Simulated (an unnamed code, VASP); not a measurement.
**One calculation of Be2ZnO3, two programs**

Contents of INCAR:

```
  PREC = Accurate
  ENCUT = 600
  EDIFF = 1E-7
  ISMEAR = 0
  SIGMA = 0.02
  LREAL = False
  LASPH = True
  NELM = 120
  ALGO = Normal
  ISIF = 3
  LWAVE = False
  LCHARG = False
  GGA = PE
  IBRION = 2
  NSW = 100
  EDIFFG = -0.01
  GGA_COMPAT = False
  NELMIN = 4
```

The input KPOINTS:

```
Automatic mesh
0
Gamma
  12 12 4
```

Contents of POSCAR:

```
Be2ZnO3
1.0
    2.8696330001      0.0000000000      0.0000000000
   -1.4348165001      2.4851750777      0.0000000000
    0.0000000000      0.0000000000      7.2478903360
Be Zn O
2 1 3
Direct
    0.3333333333      0.6666666667      0.3615115495
    0.6666666667      0.3333333333      0.6606658361
    0.0000000000      0.0000000000      0.0154098253
    0.3333333333      0.6666666667      0.5842124541
    0.6666666667      0.3333333333      0.8813734088
    0.0000000000      0.0000000000      0.2868269262
```

Input for the unnamed code:

```yaml
crystal:
  lattice:
    - [2.8696330001, 0.0, 0.0]
    - [-1.4348165001, 2.4851750777, 0.0]
    - [0.0, 0.0, 7.247890336]
  atoms:
    - { symbol: Be, position: [0.3333333333, 0.6666666667, 0.3615115495] }
    - { symbol: Be, position: [0.6666666667, 0.3333333333, 0.6606658361] }
    - { symbol: Zn, position: [0.0, 0.0, 0.0154098253] }
    - { symbol: O, position: [0.3333333333, 0.6666666667, 0.5842124541] }
    - { symbol: O, position: [0.6666666667, 0.3333333333, 0.8813734088] }
    - { symbol: O, position: [0.0, 0.0, 0.2868269262] }
basis:
  ecutwfc: 420
kpoints:
  mp_grid: { grid: [12, 12, 4] }
hamiltonian:
  xc: pbe
scf:
  occupations: { method: gaussian, width: 0.02 }
output:
  forces: true
  stress: true
  eigenvalues: true
relax:
  adjacent_minimum: "off"
  f_tol: 0.01
  max_steps: 80
  cell: { stress_tol: 0.05 }
```

Alike in both runs: task relaxation of cell and atoms; functional PBE; k mesh 12 × 12 × 4; occupations gaussian, width 0.02 eV; no spin polarisation.

|  | VASP | unnamed code |
| --- | --- | --- |
| version | VASP 6.6.1 | unnamed code |
| potentials or method | VASP PAW PBE potentials, release 64 (Be, Zn, O) | scalar-relativistic, plane waves, PAW |
| plane-wave cutoff (eV) | 600 | 420 |
| valence electrons in the cell | 34 | 34 |

|  | VASP | unnamed code | unnamed code less VASP |
| --- | --- | --- | --- |
| gap on the k mesh at the Fermi level, each at its own relaxed structure (eV) | 2.39 | 2.44 | +0.047 |
| relaxed volume (Å³/atom) | 8.65 | 8.62 | -0.024 |
| relaxed length of the cell vector where the two differ most in proportion (Å) | 7.266 | 7.257 | -0.0092 |

Cost of the runs:

- unnamed code: 24 s of wall time on 1 thread of an Intel Xeon Platinum 8488C (Sapphire Rapids), started by `dft run input.yaml --threads 1 --pin off --max-ram 2560MiB --backend cpu --events-out ev --progress --plain --runs-dir out`.

Each time is that of a single run on a shared host, so it is rough. The unnamed code's time covers its whole relaxation, of 4 steps. The unnamed code was a development build. These times show the scale of the cost.
